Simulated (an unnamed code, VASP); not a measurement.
## One calculation of TiC, two programs

```
Ti C
1.0
     0.00000    2.22062    2.11230
     2.22062    0.00000    2.11230
     2.22062    2.22062    0.00000
Ti C
1 1
Direct
  0.00000 0.00000 0.00000
  0.50000 0.50000 0.50000
```

Change from the starting cell: strain +0.025 along x and y, -0.025 along z, atoms carried along.

Alike in both runs: task single point; functional PBE; k mesh 24 × 24 × 24; occupations gaussian, width 0.15 eV; no spin polarisation.

```csv
,VASP,unnamed code
version,VASP 6.6.1,unnamed code
potentials or method,"VASP PAW PBE potentials, release 64 (Ti_sv, C)","scalar-relativistic, plane waves, PAW"
plane-wave cutoff (eV),520,420
valence electrons in the cell,16,16
```

```tsv
	VASP	unnamed code	unnamed code less VASP
gap on the k mesh at the Fermi level (eV)	none	none	-
pressure (GPa)	-4.4	-4.6	-0.14
traceless stress, the component that is largest in VASP (GPa)	12.81	12.72	-0.093
```

A gap of «none» marks a metal or a gap that the smearing closes.

Run times:

- unnamed code: 4.7 s of wall time on 2 threads of an Intel Xeon Platinum 8488C (Sapphire Rapids), started by `dft run input.yaml --threads 2 --pin off --max-ram 5120MiB --backend cpu --events-out ev --progress --plain --runs-dir out`.

Each run was timed once on a shared host, so it is rough. A run may also have computed things that aren't shown. The unnamed code was a development build.
